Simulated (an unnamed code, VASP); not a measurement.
Two plane-wave programs on CoO

```
Co O
1.0
     0.00000    2.12735    2.12735
     2.12735    0.00000    2.12735
     2.12735    2.12735    0.00000
Co O
1 1
Direct
  0.00000 0.00000 0.00000
  0.50000 0.50000 0.50000
```

Alike in both runs: functional PBE; dispersion D3(BJ); k mesh 22 × 22 × 22; occupations gaussian, width 0.1 eV; collinear spin.

The unnamed code relaxed the structure, and its values are those at the end. VASP's run is a single point on that final structure, the one shown.

|  | VASP | unnamed code |
| --- | --- | --- |
| version | VASP 6.6.1 | unnamed code |
| potentials or method | VASP PAW PBE potentials, release 64 (Co, O) | scalar-relativistic, plane waves, PAW |
| plane-wave cutoff (eV) | 600 | 420 |
| valence electrons in the cell | 15 | 23 |

```tsv
	VASP	unnamed code	unnamed code less VASP
gap on the k mesh at the Fermi level (eV)	none	none	-
pressure (GPa)	-0.8	0.0	+0.75
net moment per atom (μB)	1.45	1.47	+0.018
size of the moment on the site where the two differ most (μB)	2.56	2.50	-0.057
```

Site moments also hang on the region over which each program counts them. A gap of «none» marks a metal or a gap that the smearing closes. VASP's potentials hold 15 valence electrons a cell and the unnamed code's 23, so a difference there can come from the potentials and not from the codes. The unnamed code's warnings: dispersion switch in reach, relaxed geometry near dispersion switch.

Cost of the runs:

|  | unnamed code | VASP |
| --- | --- | --- |
| wall time | 147 s | not given |
| run on | 1 thread | 1 core |
| processor | Intel Xeon at 2.7 GHz | virtual AMD Turin |
| launch command | `dft run input.yaml --threads 1 --pin off --max-ram 2560MiB --backend cpu --events-out ev --progress --plain --runs-dir out` | `mpirun -np 1 vasp_std > vasp.out` |

Each run was timed once on a host shared with other jobs, which can slow it. The unnamed code's time covers its whole relaxation, of 10 steps. The unnamed code was a development build.
